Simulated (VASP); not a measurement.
Set up this calculation in VASP 6.6.1, as the native input.

```yaml
Task: relaxation of cell and atoms
Functional: PBE
Potentials_or_basis: VASP PAW PBE potentials, release 64 (Mo_sv, Pt)
Cutoff: 600 eV
k_mesh: 6 × 6 × 6
Occupations: gaussian, width 0.1 eV
Spin: no spin polarisation
Dipole_correction: no
Further_INCAR_settings: ALGO = Fast; EDIFF = 1e-07; IBRION = 2; EDIFFG = -0.04; NSW = 90; ISIF = 3
```

The structure of Mo2Pt lies in POSCAR:

```
Mo2Pt
1.0
    4.3450008389      0.0000000000      0.0000000000
   -2.1725004194      3.7628811060      0.0000000000
    0.0000000000      0.0000000000      2.7620759750
Mo Pt
2 1
Direct
    0.3333333333      0.6666666667      0.5000000000
    0.6666666667      0.3333333333      0.5000000000
    0.0000000000      0.0000000000      0.0000000000
```

These files were run (other wordings do the same):

INCAR

```
PREC = Accurate
ENCUT = 600
EDIFF = 1E-7
ISMEAR = 0
SIGMA = 0.1
LREAL = False
LASPH = True
NELM = 60
ALGO = Fast
ISIF = 3
LWAVE = False
LCHARG = False
GGA = PE
IBRION = 2
NSW = 90
EDIFFG = -0.04
```

KPOINTS

```
regular mesh
0
Gamma
  6 6 6
```

Potentials or basis: VASP PAW PBE potentials, release 64 (Mo_sv, Pt).

The run is started by

```sh
$ cat potpaw_PBE.64/Mo_sv/POTCAR potpaw_PBE.64/Pt/POTCAR > POTCAR
$ mpirun -np 1 vasp_std > vasp.out
```

It gave:

- Relaxed volume: 15.76 Å³/atom
- Relaxed cell: a = 4.506 Å, b = 4.506 Å, c = 2.689 Å, α = 90.00°, β = 90.00°, γ = 120.00°
- Space group after relaxing (to 0.1 Å): P6/mmm (No. 191)
- Energy gained by relaxing: 74.5 meV/atom
- Ionic steps: 9
- Pressure after relaxing: 0.0 GPa
- Band gap on the k mesh: zero (bands 19 and 20 overlap by 1.53 eV)

Caveat: the k points lie up to 0.39 Å⁻¹ apart in the final cell, too coarse for converged energies and pressures of a metal; spin-orbit coupling is left out, which moves the levels of the heavy elements.

Run time: 110 s on 1 thread of Intel(R) Xeon(R) 6975P-C (Granite Rapids), with other jobs on the host, peak memory 0.2 GiB.
